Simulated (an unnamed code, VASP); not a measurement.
Two plane-wave programs on Te2Mo

File INCAR:

```
PREC     = Accurate       # precision mode
ENCUT    = 520            # plane-wave cutoff, eV
EDIFF    = 1E-7           # SCF threshold, eV
ISMEAR   = -1             # smearing method
SIGMA    = 0.05           # smearing width, eV
LREAL    = F              # projectors in reciprocal space
LASPH    = T              # aspherical terms in the spheres
NELM     = 100            # most SCF steps
ALGO     = Normal         # electronic algorithm
ISIF     = 2              # what is computed and relaxed
LWAVE    = F              # write WAVECAR
LCHARG   = T              # write CHGCAR
GGA      = PE             # functional
IVDW     = 12             # dispersion correction
LELF     = T              # ELF
LVHAR    = T            
NBANDS   = 35             # bands
```

The input KPOINTS:

```
regular mesh
0
Gamma
  4 8 1
```

File POSCAR:

```
Te2Mo
1.0
    6.4453239976      0.0000000000      0.0000000000
    0.0000000000      3.5262030893      0.0000000000
   -0.0868695265      0.0000000000     36.6519436197
Te Mo
4 2
Direct
    0.4292511000      0.7500000000      0.5407035800
    0.5707489000      0.2500000000      0.4592964200
    0.9208478700      0.2500000000      0.5565273200
    0.0791521300      0.7500000000      0.4434726800
    0.1813475600      0.2500000000      0.4974653700
    0.8186524400      0.7500000000      0.5025346300
```

The input input.yaml:

```yaml
crystal:
  lattice:
    - [6.4453239976, 0.0, 0.0]
    - [0.0, 3.5262030893, 0.0]
    - [-0.0868695265, 0.0, 36.6519436197]
  atoms:
    - { symbol: Te, position: [0.4292511, 0.75, 0.54070358] }
    - { symbol: Te, position: [0.5707489, 0.25, 0.45929642] }
    - { symbol: Te, position: [0.92084787, 0.25, 0.55652732] }
    - { symbol: Te, position: [0.07915213, 0.75, 0.44347268] }
    - { symbol: Mo, position: [0.18134756, 0.25, 0.49746537] }
    - { symbol: Mo, position: [0.81865244, 0.75, 0.50253463] }
hamiltonian:
  xc: pbe
  pseudopotentials: { kind: paw }
  dispersion: d3bj
kpoints:
  mp_grid: { grid: [4, 8, 1] }
scf:
  occupations: { method: fermi_dirac, width: 0.05 }
output:
  forces: true
  stress: true
  eigenvalues: true
```

Alike in both runs: task single point; functional PBE; dispersion D3(BJ); k mesh 4 × 8 × 1; occupations fermi-dirac, width 0.05 eV; no spin polarisation.

```csv
,VASP,unnamed code
version,VASP 6.6.1,unnamed code
potentials or method,"VASP PAW PBE potentials, release 64 (Te, Mo_sv)",unnamed-code PAW
plane-wave cutoff (eV),520,420
valence electrons in the cell,52,92
```

```csv
,VASP,unnamed code,unnamed code less VASP
gap on the k mesh at the Fermi level (eV),none,none,-
rms of the force components (eV/Å),0.204,0.209,+0.0045
```

Atom by atom the forces differ by 0.005 eV/Å (rms over components). A gap of «none» marks a metal or a gap that the smearing closes. VASP's potentials hold 52 valence electrons a cell and the unnamed code's 92, so a difference there can come from the potentials and not from the codes.

Neither program's run includes spin-orbit coupling.

Cost of the runs:

- unnamed code: 23 s of wall time on 2 threads of an Arm Neoverse V1, started by `dft run input.yaml --threads 2 --pin off --max-ram 5120MiB --backend cpu --events-out ev --progress --plain --runs-dir out`.

Each time is that of a single run on a shared host, so it is rough. A time includes anything else that the run computed. The unnamed code was a development build.
